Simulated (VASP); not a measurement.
# MgB2 (P4_2/nmc) in VASP: single point with PBE

Aim: the single point of MgB2 with PBE.

Program: VASP 6.6.1. These are calculated values, not measurements. Logs are shortened: lines on timing, memory, paths and dates and some standing lists are left out, and cuts for length are marked.

## Step 1: The cell of the first run

It takes space group P4_2/nmc (No. 137, tetragonal). The conventional cell has a = 3.451 Å, b = 3.451 Å, c = 4.969 Å, α = 90.00°, β = 90.00°, γ = 90.00°. Within 2.6 Å of Mg (site symmetry -4m2) lie 8 B at 2.00 to 2.27 Å. Within 2.6 Å of B (site symmetry 2mm) lie 4 Mg at 2.00 to 2.27 Å and 6 B at 2.48 Å.

## Step 2: Single point, PBE

Input file INCAR:

```
SYSTEM = MgB2
  ALGO = Normal
  EDIFF = 1E-6
  ENCUT = 600
  GGA = PE
  GGA_COMPAT = .FALSE.
  ISIF = 2
  ISMEAR = 0
  LASPH = .TRUE.
  LCHARG = .FALSE.
  LREAL = .FALSE.
  LWAVE = .FALSE.
  NBANDS = 17
  NELM = 120
  PREC = Accurate
  SIGMA = 0.1
```

Input file KPOINTS:

```
k-points
0
G
  6 6 4
  0 0 0
```

Input file POSCAR:

```
MgB2
1.0
    3.4512973841      0.0000000000      0.0000000000
    0.0000000000      3.4512973841      0.0000000000
    0.0000000000      0.0000000000      4.9685399621
Mg B
2 4
Direct
    0.0000000000      0.0000000000      0.0000000000
    0.5000000000      0.5000000000      0.5000000000
    0.0000000000      0.5000000000      0.2030000000
    0.0000000000      0.5000000000      0.7030000000
    0.5000000000      0.0000000000      0.2970000000
    0.5000000000      0.0000000000      0.7970000000
```

Potentials or basis: VASP PAW PBE potentials, release 64 (Mg, B).

The run is started by

```console
$ cat potpaw_PBE.64/Mg/POTCAR potpaw_PBE.64/B/POTCAR > POTCAR
$ mpirun -np 1 vasp_std > vasp.out
```

OUTCAR:

```text
SYSTEM = MgB2
   EDIFF = 1E-6
   ENCUT = 600
   GGA = PE
   ISIF = 2
   ISMEAR = 0
   LASPH = .TRUE.
   LREAL = .FALSE.
   NELM = 120
   PREC = Accurate

 ion  position               nearest neighbor table
   1  0.000  0.000  0.000-   3 2.00   6 2.00   3 2.00   6 2.00   5 2.27   4 2.27   5 2.27   4 2.27
                             2 3.48   2 3.48   2 3.48   2 3.48   2 3.48   2 3.48   2 3.48   2 3.48
   2  0.500  0.500  0.500-   4 2.00   5 2.00   5 2.00   4 2.00   3 2.27   6 2.27   3 2.27   6 2.27
                             1 3.48   1 3.48   1 3.48   1 3.48   1 3.48   1 3.48   1 3.48   1 3.48
   3  0.000  0.500  0.203-   1 2.00   1 2.00   2 2.27   2 2.27
   4  0.000  0.500  0.703-   2 2.00   2 2.00   1 2.27   1 2.27
   5  0.500  0.000  0.297-   2 2.00   2 2.00   1 2.27   1 2.27
   6  0.500  0.000  0.797-   1 2.00   1 2.00   2 2.27   2 2.27

  LATTYP: Found a simple tetragonal cell.
 ALAT       =     3.4512973841
 C/A-ratio  =     1.4396151386

  Lattice vectors:

 A1 = (   3.4512973841,   0.0000000000,   0.0000000000)
 A2 = (   0.0000000000,   3.4512973841,   0.0000000000)
 A3 = (   0.0000000000,   0.0000000000,   4.9685399621)

Analysis of symmetry for initial positions (statically):
=====================================================================
 Subroutine PRICEL returns:
 Original cell was already a primitive cell.

 Routine SETGRP: Setting up the symmetry group for a
 simple tetragonal supercell.

 Subroutine GETGRP returns: Found 16 space group operations
 (whereof  8 operations were pure point group operations)
 out of a pool of 16 trial point group operations.

The static configuration has the point symmetry D_2d.
 The point group associated with its full space group is D_4h.

Analysis of symmetry for dynamics (positions and initial velocities):
=====================================================================
 Subroutine PRICEL returns:
 Original cell was already a primitive cell.

 Routine SETGRP: Setting up the symmetry group for a
 simple tetragonal supercell.

 Subroutine GETGRP returns: Found 16 space group operations
 (whereof  8 operations were pure point group operations)
 out of a pool of 16 trial point group operations.

The dynamic configuration has the point symmetry D_2d.
 The point group associated with its full space group is D_4h.

 Subroutine INISYM returns: Found 16 space group operations
 (whereof  8 operations are pure point group operations),
 and found     1 'primitive' translations

----------------------------------------------------------------------------------------

                                     Primitive cell

  volume of cell :      59.1825

  direct lattice vectors                    reciprocal lattice vectors
     3.451297384  0.000000000  0.000000000     0.289746112  0.000000000  0.000000000
     0.000000000  3.451297384  0.000000000     0.000000000  0.289746112  0.000000000
     0.000000000  0.000000000  4.968539962     0.000000000  0.000000000  0.201266370

  length of vectors
     3.451297384  3.451297384  4.968539962     0.289746112  0.289746112  0.201266370

  position of ions in fractional coordinates (direct lattice)
     0.000000000  0.000000000  0.000000000
     0.500000000  0.500000000  0.500000000
     0.000000000  0.500000000  0.203000000
     0.000000000  0.500000000  0.703000000
     0.500000000  0.000000000  0.297000000
     0.500000000  0.000000000  0.797000000

  ion indices of the primitive-cell ions
   primitive index   ion index
                 1           1
                 2           2
                 3           3
                 4           4
                 5           5
                 6           6

----------------------------------------------------------------------------------------

 KPOINTS: k-points

Automatic generation of k-mesh.
 Grid dimensions read from file:
 generate k-points for:    6    6    4

 Generating k-lattice:

  Cartesian coordinates                     Fractional coordinates (reciprocal lattice)
     0.048291019  0.000000000  0.000000000     0.166666667  0.000000000  0.000000000
     0.000000000  0.048291019  0.000000000     0.000000000  0.166666667  0.000000000
     0.000000000  0.000000000  0.050316592     0.000000000  0.000000000  0.250000000

  Length of vectors
     0.048291019  0.048291019  0.050316592

  Shift w.r.t. Gamma in fractional coordinates (k-lattice)
     0.000000000  0.000000000  0.000000000

 Subroutine IBZKPT returns following result:
 ===========================================

 Found     30 irreducible k-points:

 Following reciprocal coordinates:
            Coordinates               Weight
  0.000000  0.000000  0.000000      1.000000
  0.166667  0.000000  0.000000      4.000000
  0.333333  0.000000  0.000000      4.000000
  0.500000  0.000000  0.000000      2.000000
  0.166667  0.166667  0.000000      4.000000
  0.333333  0.166667  0.000000      8.000000
[... 16 lines left out ...]
  0.333333  0.000000  0.500000      4.000000
  0.500000  0.000000  0.500000      2.000000
 [... further k-points ...]
   k-points           NKPTS =     30   k-points in BZ     NKDIM =     30   number of bands    NBANDS=     17
   number of dos      NEDOS =    301   number of ions     NIONS =      6
   total plane-waves  NPLWV =  31360
   dimension x,y,z NGX =    28 NGY =   28 NGZ =   40
   dimension x,y,z NGXF=    56 NGYF=   56 NGZF=   80
   ions per type =               2   4
   NGX,Y,Z   is equivalent  to a cutoff of  13.49, 13.49, 13.38 a.u.
   NGXF,Y,Z  is equivalent  to a cutoff of  26.97, 26.97, 26.77 a.u.
 SYSTEM =  MgB2
   PREC   = accura    normal or accurate (medium, high low for compatibility)
   ISTART =      0    job   : 0-new  1-cont  2-samecut
   ICHARG =      2    charge: 1-file 2-atom 10-const
   ISPIN  =      1    spin polarized calculation?
   LNONCOLLINEAR =      F non collinear calculations
   LSORBIT =      F    spin-orbit coupling
   LASPH  =      T    aspherical Exc in radial PAW
   ENCUT  =  600.0 eV  44.10 Ry    6.64 a.u.   6.89  6.89  9.92*2*pi/ulx,y,z
   NELM   =    120;   NELMIN=  2; NELMDL= -5     # of ELM steps
   EDIFF  = 0.1E-05   stopping-criterion for ELM
   LREAL  =      F    real-space projection
   EDIFFG = 0.1E-04   stopping-criterion for IOM
   NSW    =      0    number of steps for IOM
   IBRION =     -1    ionic relax: 0-MD 1-quasi-New 2-CG
   NFREE  =      0    steps in history (QN), initial steepest desc. (CG)
   ISIF   =      2    stress and relaxation
   ISYM   =      2    0-nonsym 1-usesym 2-fastsym
   POTIM  = 0.5000    time-step for ionic-motion
   TEBEG  =    0.0;   TEEND  =   0.0 temperature during run
   PSTRESS=    0.0 pullay stress
   NELECT =      16.0000    total number of electrons
   NUPDOWN=      -1.0000    fix difference up-down
   EMIN   =  10.00;   EMAX   =-10.00  energy-range for DOS
   EFERMI =   0.00;   METHOD = LEGACY
   ISMEAR =     0;   SIGMA  =   0.10  broadening in eV -4-tet -1-fermi 0-gaus
   EFERMI_NEDOS =   21; number of points for ismear=-14 and -15
   IALGO  =     38    algorithm
   IMIX   =      4    mixing-type and parameters
     AMIX     =   0.40;   BMIX     =  1.00
     AMIX_MAG =   1.60;   BMIX_MAG =  1.00
  volume/ion in A,a.u.               =       9.86        66.56
  Fermi-wavevector in a.u.,A,eV,Ry     =   1.058564  2.000395 15.246103  1.120557
  Thomas-Fermi vector in A             =   2.193878
   LORBIT       =      0    0 simple, 1 ext, 2 COOP (PROOUT), +10 PAW based schemes
   GGA     = PE    functional components
   LHFCALC =     F    Hartree Fock is set to
   AEXX    =    0.0000 exact exchange contribution
   IVDW    =     0    specifies the selected vdW correction
   LEPSILON=     F    determine dielectric tensor
   LRPA    =     F    only Hartree local field effects (RPA)
 non-spin polarized calculation
 Gauss-broadening in eV      SIGMA  =   0.10
  energy-cutoff  :      600.00
  volume of cell :       59.18
 maximum number of plane-waves:      1992
 NGX is ok and might be reduce to    28

 number of electron      16.0000000 magnetization

 Free energy of the ion-electron system (eV)
  ---------------------------------------------------
  ext. energy  EPLUGINS =         0.00000000
  ---------------------------------------------------
  free energy    TOTEN  =       -16.91463841 eV

  energy without entropy =      -16.89202733  energy(sigma->0) =      -16.90333287

 E-fermi :   4.8832     XC(G=0): -10.9486

 val. band max:        4.7408569263   @ k =   0.3333   0.1667   0.0000
 cond. band min:       4.8880076798   @ k =   0.1667   0.0000   0.5000
 fundamental gap:      0.1471507536
 Fermi energy:         4.8831954088

 k-point     1 :       0.0000    0.0000    0.0000
  band No.  band energies     occupation
      1      -6.9789      2.00000
      2      -2.5384      2.00000
      3      -1.0262      2.00000
      4       1.8754      2.00000
      5       2.3070      2.00000
      6       2.3070      2.00000
[... 9 lines left out ...]
     16      10.8433      0.00000
     17      11.5589      0.00000

 k-point     2 :       0.1667    0.0000    0.0000
  band No.  band energies     occupation
      1      -6.6783      2.00000
      2      -2.2831      2.00000
      3      -0.7386      2.00000
      4      -0.1513      2.00000
      5       2.5992      2.00000
      6       3.3389      2.00000
[... 9 lines left out ...]
     16      11.7693      0.00000
     17      11.7951      0.00000

 k-point     3 :       0.3333    0.0000    0.0000
  band No.  band energies     occupation
      1      -5.7869      2.00000
      2      -2.4076      2.00000
      3      -1.5217      2.00000
      4       0.0919      2.00000
      5       1.4170      2.00000
      6       2.8252      2.00000
[... 392 lines left out ...]
 k-point    23 :       0.3333    0.0000    0.5000
  band No.  band energies     occupation
      1      -4.5317      2.00000
      2      -4.5207      2.00000
      3      -1.2847      2.00000
      4      -1.2330      2.00000
      5       4.2273      2.00000
      6       4.6090      1.99989
[... 9 lines left out ...]
     16       9.7032      0.00000
     17      15.6597      0.00000

 k-point    24 :       0.5000    0.0000    0.5000
  band No.  band energies     occupation
      1      -3.2020      2.00000
      2      -3.2020      2.00000
      3      -3.0429      2.00000
      4      -3.0429      2.00000
      5       5.5736      0.00000
      6       5.5736      0.00000
[... 9 lines left out ...]
     16       8.9033      0.00000
     17      17.7927      0.00000

 [... further k-points ...]

------------------------ aborting loop because EDIFF is reached ----------------------------------------

  FORCE on cell =-STRESS in cart. coord.  units (eV):
  Direction    XX          YY          ZZ          XY          YZ          ZX
  --------------------------------------------------------------------------------------
  -------------------------------------------------------------------------------------
  Total       14.3648569     14.3648569     11.6325051      0.0000000     -0.0000000      0.0000000
  in kB      388.8824420    388.8824420    314.9127765      0.0000000     -0.0000000      0.0000000
  external PRESSURE =     364.2258868 kB  Pullay stress =       0.0000000 kB

 VOLUME and BASIS-vectors are now :
 -----------------------------------------------------------------------------
  energy-cutoff  :      600.00
  volume of cell :       59.18
      direct lattice vectors                 reciprocal lattice vectors
     3.451297384  0.000000000  0.000000000     0.289746112  0.000000000  0.000000000
     0.000000000  3.451297384  0.000000000     0.000000000  0.289746112  0.000000000
     0.000000000  0.000000000  4.968539962     0.000000000  0.000000000  0.201266370

 POSITION                                       TOTAL-FORCE (eV/Angst)
 -----------------------------------------------------------------------------------
      0.00000      0.00000      0.00000         0.000000     -0.000000      0.000000
      1.72565      1.72565      2.48427         0.000000      0.000000      0.000000
      0.00000      1.72565      1.00861         0.000000     -0.000000      3.567044
      0.00000      1.72565      3.49288         0.000000     -0.000000      3.567044
      1.72565      0.00000      1.47566        -0.000000      0.000000     -3.567044
      1.72565      0.00000      3.95993         0.000000      0.000000     -3.567044
 -----------------------------------------------------------------------------------
    total drift:                                0.000000     -0.000000      0.000000

  FREE ENERGIE OF THE ION-ELECTRON SYSTEM (eV)
  ---------------------------------------------------
  free  energy   TOTEN  =       -16.9146384105 eV

  energy  without entropy=      -16.8920273254  energy(sigma->0) =      -16.90333287
```

Run time: 23 s. Hardware: 1 thread of Intel Xeon 8481C, shared host; peak memory 0.19 GiB.

Results:

* Free energy: -16.9146 eV
* Pressure: 36.4 GPa
* Largest force: 3.567 eV/Å
* Band gap on the k mesh: zero (bands 8 and 9 overlap by 3.20 eV)

Forces on the atoms (eV/Å):
```
Mg   0.000  0.000  0.000
Mg   0.000  0.000  0.000
B    0.000  0.000  3.567
B    0.000  0.000  3.567
B    0.000  0.000 -3.567
B    0.000  0.000 -3.567
```

Levels at points of the mesh, in eV from the Fermi level:
```tsv
k point	band 6	band 7	band 8	band 9	band 10	band 11
(0.00, 0.00, 0.00)	-2.58	-0.30	-0.19	-0.19	2.15	4.75
(0.50, 0.00, 0.00)	-3.52	0.01	0.01	1.64	1.64	2.24
(0.50, 0.50, 0.00)	-3.15	-2.67	-2.67	-2.49	-2.49	3.75
(0.00, 0.00, 0.50)	-1.79	-1.45	-1.45	-0.54	-0.54	5.08
(0.50, 0.00, 0.50)	0.69	0.71	0.71	0.89	0.89	1.16
(0.50, 0.50, 0.50)	-4.47	-4.45	-4.45	2.34	2.34	2.34
```

Caveat: the stress differs along the axes, from 31 to 39 GPa; forces of over 1 eV/Å act on the atoms, so gaps and moduli don't describe the material at rest.

The gap in the log of VASP goes by the Fermi energy; the results here count the filled bands.